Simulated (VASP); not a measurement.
Here is a VASP 6.6.1 calculation.

The input INCAR:

```
SYSTEM = SnCl2
  PREC = Accurate
  ENCUT = 400
  EDIFF = 1E-6
  ISMEAR = 0
  SIGMA = 0.05
  LREAL = .False.
  LASPH = .True.
  NELM = 120
  ALGO = Normal
  ISIF = 2
  LWAVE = .False.
  LCHARG = .False.
  LDIPOL = .True.
  IDIPOL = 3
  DIPOL = 0.5 0.5 0.500
  GGA = PE
  IVDW = 12
  NBANDS = 21
  GGA_COMPAT = .False.
  NELMDL = -8
```

Contents of KPOINTS:

```
Automatic mesh
0
Gamma
  12 12 1
  0 0 0
```

POSCAR

```
SnCl2
1.0
    4.2295357974      0.0000000000      0.0000000000
   -2.1147678987      3.6628854468      0.0000000000
    0.0000000000      0.0000000000     22.7798795160
Sn Cl
1 2
Direct
    0.0000000000      0.0000000000      0.4999999116
    0.3333333333      0.6666666667      0.5666505385
    0.6666666667      0.3333333333      0.4333495499
```

Potentials or basis: VASP PAW PBE potentials, release 64 (Sn_d, Cl).

Run with:

```sh
$ cat potpaw_PBE.64/Sn_d/POTCAR potpaw_PBE.64/Cl/POTCAR > POTCAR
$ mpirun -np 1 vasp_std > vasp.out
```

(1) Predict the dispersion energy per atom.

(2) Estimate the band gap on the k mesh.

Answers

(1) -0.144 eV.

(2) 2.42 eV (least direct gap 3.14 eV).

Caveat: spin-orbit coupling is left out, which moves the levels of the heavy elements.

Time and hardware: the PBE+D3(BJ) single point behind this (3 atoms in its input) took 1.8 min of wall time on one MPI rank of Intel Xeon 8481C. The host was shared with other jobs, which can slow a run.
